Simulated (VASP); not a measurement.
Runs of VASP 6.6.1 on AlCu3. The structure is that of space group Fm-3m (No. 225), or close to it. The cells are those of the table. 

```tsv
task	cell	k mesh	cutoff (eV)	smearing	gap on the mesh (eV)	pressure (GPa)	relaxed volume (Å³/atom)
single point	a = 4.078 Å, angles 60.0°, 4 atoms	12 × 12 × 12	520	gaussian 0.1 eV	none	0.7	-
single point	a = 4.079 Å, angles 60.0°, 4 atoms	12 × 12 × 12	520	fermi-dirac 0.15 eV	none	0.7	-
relaxation of cell and atoms	relaxed from a = 4.084 Å, angles 60.0°, 4 atoms	12 × 12 × 12	600	gaussian 0.1 eV	none	-0.1	12.03
relaxation of cell and atoms	relaxed from a = 4.078 Å, angles 60.0°, 4 atoms	12 × 12 × 12	600	fermi-dirac 0.15 eV	none	0.0	(a)
single point	a = 4.084 Å, angles 60.0°, 4 atoms	6 × 6 × 6	520	gaussian 0.1 eV	none	0.0	-
```

Alike in all rows: level PBEsol; potentials or basis VASP PAW PBE potentials, release 64 (Al, Cu); no spin polarisation.

**Question.** Estimate the missing entries.

**Answer.** (a) 12.04.

Caveats: the PAW data sets were made with another functional, which shifts forces and pressure a little.

A gap of «none» marks levels without a gap at the run's occupations.

Wall-clock times with 4 atoms in the input: PBEsol single point (3 runs), 24 to 85 s each; PBEsol cell relaxation (2 runs), 2 to 9.3 min each. They ran on one MPI rank of Intel Xeon Platinum 8488C (Sapphire Rapids). Launch command: `mpirun -np 1 vasp_std > vasp.out`. The times give a sense of scale, and aren't a controlled comparison. The hosts were shared with other jobs.
